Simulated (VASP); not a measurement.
Write the native input for VASP 6.6.1 that does the following.

```
Task                   : relaxation of cell and atoms
Functional             : r2SCAN
Potentials or basis    : VASP PAW PBE potentials, release 64 (In_d, Sb)
Cutoff                 : 600 eV
k mesh                 : 6 × 6 × 6
Occupations            : fermi-dirac, width 0.02 eV
Spin                   : no spin polarisation
Dipole correction      : no
Further INCAR settings : ALGO = Normal; EDIFF = 1e-07; IBRION = 2; EDIFFG = -0.005; NSW = 80; ISIF = 3
```

InSb:

```
In Sb
1.0
     0.00000    3.31876    3.31876
     3.31876    0.00000    3.31876
     3.31876    3.31876    0.00000
In Sb
1 1
Direct
  0.00000 0.00000 0.00000
  0.25000 0.25000 0.25000
```

The input as run:

POSCAR

```
InSb
1.0
    0.0000000000      3.3187602246      3.3187602246
    3.3187602246      0.0000000000      3.3187602246
    3.3187602246      3.3187602246      0.0000000000
In Sb
1 1
Direct
    0.0000000000      0.0000000000      0.0000000000
    0.2500000000      0.2500000000      0.2500000000
```

INCAR.step1

```
SYSTEM = InSb
ALGO = Normal ; EDIFF = 1E-4
ENCUT = 600 ; GGA = PE
ISMEAR = -1 ; LASPH = .True.
LCHARG = .False. ; LREAL = .False.
LWAVE = .True. ; NELM = 80
PREC = Accurate ; SIGMA = 0.02
```

INCAR.step2

```
SYSTEM = InSb
ALGO = Normal ; EDIFF = 1E-7
EDIFFG = -0.005 ; ENCUT = 600
IBRION = 2 ; ISIF = 3
ISMEAR = -1 ; ISTART = 1
LASPH = .True. ; LCHARG = .False.
LMIXTAU = .True. ; LREAL = .False.
LWAVE = .False. ; METAGGA = R2SCAN
NELM = 80 ; NSW = 80
PREC = Accurate ; SIGMA = 0.02
```

KPOINTS

```
k-points
0
Gamma
  6 6 6
  0 0 0
```

Potentials or basis: VASP PAW PBE potentials, release 64 (In_d, Sb).

The run is started by

```sh
$ cat potpaw_PBE.64/In_d/POTCAR potpaw_PBE.64/Sb/POTCAR > POTCAR
$ cp INCAR.step1 INCAR
$ mpirun -np 1 vasp_std > vasp.out
$ cp INCAR.step2 INCAR
$ mpirun -np 1 vasp_std > vasp.out
```

Results of the run:

```json
{
  "Relaxed volume": "35.28 Å³/atom",
  "Relaxed cell": "a = 4.638 Å, b = 4.638 Å, c = 4.638 Å, α = 60.00°, β = 60.00°, γ = 60.00°",
  "Space group after relaxing (to 0.1 Å)": "F-43m (No. 216)",
  "Energy gained by relaxing": "5.6 meV/atom",
  "Ionic steps": "3",
  "Pressure after relaxing": "0.0 GPa",
  "Band gap on the k mesh": "0.01 eV"
}
```

Caveat: the smearing spreads over this small gap; semilocal functionals underestimate gaps, and a narrow one can read as zero; the PAW data sets were made with another functional, which shifts forces and pressure a little; spin-orbit coupling is left out, which moves the levels of the heavy elements.

Wall time 2.2 min on 1 thread of Intel(R) Xeon(R) 6975P-C (Granite Rapids), with other jobs on the host, peak memory 0.27 GiB.
